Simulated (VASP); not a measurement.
Wanted: the native input for a VASP 6.6.1 run.

* Task: single point
* Functional: PBE
* Potentials or basis: VASP PAW PBE potentials, release 64 (Ca_sv, F, W_sv)
* Cutoff: 520 eV
* k mesh: 2 × 2 × 1
* Occupations: gaussian, width 0.02 eV
* Spin: no spin polarisation
* Dipole correction: no
* Further INCAR settings: ALGO = Normal; EDIFF = 1e-06; NBANDS = 67; NELMDL = -8

The structure of Ca4WF8 lies in POSCAR:

```
Ca4WF8
1.0
    5.4066000000      0.0000000000      0.0000000000
    0.0000000000      5.4066000000      0.0000000000
    0.0000000000      0.0000000000     16.0549500000
Ca F W
4 8 1
Direct
    0.0000000000      0.0000000000      0.0622860862
    0.0003826804      0.5015736322      0.2117087253
    0.4120989161      0.0998720083      0.3695800983
    0.5000000000      0.5000000000      0.0622860862
    0.1416866423      0.7707672104      0.3392964787
    0.1500610365      0.3029073725      0.4505682048
    0.2473225317      0.2538970887      0.1332042143
    0.2441867347      0.7441678689      0.1276452434
    0.7559514297      0.7452646765      0.1265360527
    0.7598466689      0.2592490660      0.1269699376
    0.6640598528      0.3028931306      0.4559354592
    0.6703913735      0.7735338290      0.3663118228
   -0.0938763733      0.5093541227      0.3938793332
```

One way to write it, as run:

INCAR

```
  PREC = Accurate
  ENCUT = 520
  EDIFF = 1E-6
  ISMEAR = 0
  SIGMA = 0.02
  LREAL = F
  LASPH = T
  NELM = 120
  ALGO = Normal
  ISIF = 2
  LWAVE = F
  LCHARG = T
  GGA = PE
  LELF = T
  LVHAR = T
  NBANDS = 67
  GGA_COMPAT = F
  NELMDL = -8
```

KPOINTS

```
Automatic mesh
0
Gamma
  2 2 1
```

Potentials or basis: VASP PAW PBE potentials, release 64 (Ca_sv, F, W_sv).

Launch:

```console
$ cat potpaw_PBE.64/Ca_sv/POTCAR potpaw_PBE.64/F/POTCAR potpaw_PBE.64/W_sv/POTCAR > POTCAR
$ mpirun -np 1 vasp_std > vasp.out
```

It gave:

The largest force is 0.464 eV/Å and the band gap on the k mesh is zero (bands 55 and 56 overlap by 0.03 eV).

Caveat: the k points lie up to 0.58 Å⁻¹ apart; there is no dipole correction, which matters where the two faces differ; spin-orbit coupling is left out, which moves the levels of the heavy elements.

Wall time 11 min on 1 thread of AMD EPYC 7R13, with other jobs on the host, peak memory 0.46 GiB.
